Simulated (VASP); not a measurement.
Runs of VASP 6.6.1 on MgSe. The structure is that of space group Pm-3m (No. 221), or close to it. The cells are those of the table. 

| cell | k mesh | smearing | gap on the mesh (eV) | pressure (GPa) |
| --- | --- | --- | --- | --- |
| a = 3.398 Å, 2 atoms | 12 × 12 × 12 | fermi-dirac 0.15 eV | none | -1.7 |
| a = 3.380 Å, 2 atoms | 6 × 6 × 6 | gaussian 0.05 eV | none | -0.3 |
| a = 3.355 Å, 2 atoms | 12 × 12 × 12 | fermi-dirac 0.15 eV | none | 0.8 |
| a = 3.338 Å, 2 atoms | 6 × 6 × 6 | gaussian 0.05 eV | none | (a) |

Alike in all rows: task single point; level LDA; potentials or basis VASP PAW LDA potentials, release 64 (Mg, Se); no spin polarisation; cutoff (eV) 600.

Question: Estimate the missing entries.

Answer: (a) 2.1.

Caveats: semilocal functionals underestimate gaps, and a narrow one can read as zero (at least some runs).

A k mesh can miss the band edges, and the runs leave out spin-orbit coupling on Se.

A gap of «none» marks levels without a gap at the run's occupations.

Cost: 4 timed runs behind this (LDA single point; inputs of 2 atoms) took 6.4 to 21 s of wall time each, on one MPI rank of AMD EPYC 7R13 (Zen 3). Launch command: `mpirun -np 1 vasp_std > vasp.out`. The hosts were shared with other jobs, which can slow a run.
